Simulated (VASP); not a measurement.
Input of a VASP 6.6.1 run:

File INCAR:

```
PREC     = Accurate       # precision mode
ENCUT    = 520            # plane-wave cutoff, eV
EDIFF    = 1E-6           # SCF threshold, eV
ISMEAR   = -1             # smearing method
SIGMA    = 0.01           # smearing width, eV
LREAL    = Auto         
LASPH    = T              # aspherical terms in the spheres
NELM     = 120            # most SCF steps
ALGO     = Normal         # electronic algorithm
ISIF     = 2              # what is computed and relaxed
LWAVE    = F              # write WAVECAR
LCHARG   = F              # write CHGCAR
GGA      = PE             # functional
NBANDS   = 89             # bands
NELECT   = 136.0        
GGA_COMPAT= F
```

Contents of KPOINTS:

```
regular mesh
0
Gamma
  1 1 1
```

The input POSCAR:

```
Si16C16O
1.0
   -4.3797050000      4.3797050000     -4.3797050000
    4.3797050000      4.3797050000      4.3797050000
    4.3797050000     -4.3797050000     -4.3797050000
Si C O
16 16 1
Direct
   -0.0002987022     -0.0038501889      0.7476515151
   -0.0003076075      0.2477107622      0.4961213217
   -0.0002955025      0.4998091427      0.2372291853
   -0.0003176012      0.7372492975     -0.0002217771
    0.2512383322      0.0034749492      0.5034296948
    0.2518340385      0.2482698010      0.2518999089
    0.2371659994      0.4998299143     -0.0002101476
    0.2518284865      0.7519437100      0.7482530347
    0.5033627832      0.0034873026      0.2513226262
    0.4960403108      0.2476907704     -0.0002127947
    0.4960227409      0.4998023030      0.7476525831
    0.5033486095      0.7513654497      0.5034457857
    0.7475938545     -0.0038489106     -0.0002119477
    0.7622639475      0.2623599646      0.7623415869
    0.7475943376      0.4998273427      0.4961319369
    0.7481490123      0.7519368988      0.2519092946
   -0.0002886501     -0.0006987522     -0.0002255609
   -0.0002898732      0.2342045072      0.7341787945
   -0.0002886416      0.4998427829      0.4993067081
   -0.0003190393      0.7654083293      0.2653827647
    0.2497108291     -0.0001813931      0.7497794207
    0.2496772196      0.2498014192      0.4997588377
    0.2653096088      0.4998055279      0.2653928037
    0.2653064483      0.7654407348     -0.0002089996
    0.5001899186      0.0003192709      0.5002736831
    0.4997197143      0.2498294880      0.2497853614
    0.4991886406      0.4998129953     -0.0002212123
    0.4997070692      0.7498198784      0.7497891157
    0.7497108734     -0.0001730859      0.2497896235
    0.7341018506      0.2342021081     -0.0002240909
    0.7340797495      0.4997979829      0.7341756211
    0.7496951041      0.7498246232      0.4997920268
   -0.0002734305      0.4998232231     -0.0002185685
```

Potentials or basis: VASP PAW PBE potentials, release 64 (Si, C, O).

Command:

```console
$ cat potpaw_PBE.64/Si/POTCAR potpaw_PBE.64/C/POTCAR potpaw_PBE.64/O/POTCAR > POTCAR
$ mpirun -np 1 vasp_gam > vasp.out
```

**Question.** What does it give for the largest force?

**Answer.** 0.011 eV/Å.

Forces in eV/Å, atoms in the order of the input:
```
Si  -0.001  0.006  0.003
Si  -0.003 -0.005 -0.009
Si   0.006 -0.005 -0.006
Si   0.006  0.008  0.004
Si   0.003 -0.006  0.005
Si   0.006  0.005 -0.002
Si  -0.006  0.005 -0.006
Si   0.006  0.003 -0.006
Si  -0.005  0.002  0.004
Si  -0.006  0.000 -0.005
Si  -0.005  0.006  0.002
Si  -0.006 -0.005 -0.004
Si   0.005 -0.001  0.005
Si  -0.006 -0.005  0.007
Si   0.007 -0.006  0.002
Si   0.002  0.007 -0.006
C    0.005  0.003  0.007
C   -0.009  0.002  0.000
C    0.003 -0.006 -0.003
C    0.008  0.001 -0.002
C   -0.001 -0.002  0.003
C    0.000 -0.001  0.002
C    0.002  0.001 -0.009
C    0.000  0.010 -0.001
C   -0.005 -0.005  0.005
C    0.000 -0.002  0.002
C   -0.005  0.004 -0.004
C   -0.001 -0.003  0.002
C    0.000 -0.003  0.004
C    0.001 -0.007 -0.001
C   -0.002  0.001  0.006
C   -0.001 -0.003  0.003
O    0.002  0.000 -0.002
```

Caveat: the k points lie up to 1.01 Å⁻¹ apart; the cell carries a net charge on a neutralising background, which shifts energy and pressure.

The PBE single point behind this (33 atoms in its input) took 73 s of wall time on one MPI rank of Intel Xeon Platinum 8259CL (Skylake/Cascade Lake). The host was shared with other jobs.
